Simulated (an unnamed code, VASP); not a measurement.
## As: VASP beside the unnamed code

```
As
1.0
     1.90432    1.09946    3.60987
    -1.90432    1.09946    3.60987
     0.00000   -2.19892    3.60987
As
2
Direct
  0.77374 0.77374 0.77374
  0.22626 0.22626 0.22626
```

Alike in both runs: task single point; functional r2SCANh; k mesh 7 × 7 × 7; occupations fermi-dirac, width 0.05 eV; no spin polarisation.

|  | VASP | unnamed code |
| --- | --- | --- |
| version | VASP 6.6.1 | unnamed code |
| potentials or method | VASP PAW PBE potentials, release 64 (As) | plane-wave PAW DFT |
| plane-wave cutoff (eV) | 440 | 500 |
| valence electrons in the cell | 10 | 30 |

VASP gave:

| Item | Value |
| --- | --- |
| pressure (GPa) | -2.8 |
| traceless stress, the component that is largest in VASP (GPa) | 1.10 |
| rms of the force components (eV/Å) | 0.236 |

**Question.** Estimate the unnamed code's values.

**Answer.** Pressure (GPa): -2.7; traceless stress, the component that is largest in VASP (GPa): 1.06; rms of the force components (eV/Å): 0.251.

VASP's potentials were made for PBE, not for r2SCANh. Atom by atom the forces differ by 0.015 eV/Å (rms over components). VASP's potentials hold 10 valence electrons a cell and the unnamed code's 30, so a difference there can come from the potentials and not from the codes. The unnamed code's warnings: filled band counts differ across k points, stress exchange threshold loose, stress scf threshold loose.

How long it took:

|  | VASP | unnamed code |
| --- | --- | --- |
| wall time | not given | 60 s |
| run on | 1 core | 2 threads |
| processor | Intel Xeon Platinum 8259CL (Skylake/Cascade Lake) | AMD EPYC 7R13 (Zen 3) |
| GPUs | none | 1 NVIDIA H100 GPU |
| launch command | `mpirun -np 1 vasp_std > vasp.out` | not recorded |

Each time is that of a single run on a host shared with other jobs, which can slow it. A run may also have computed things that aren't shown. The unnamed code was a development build. These times show the scale of the cost.
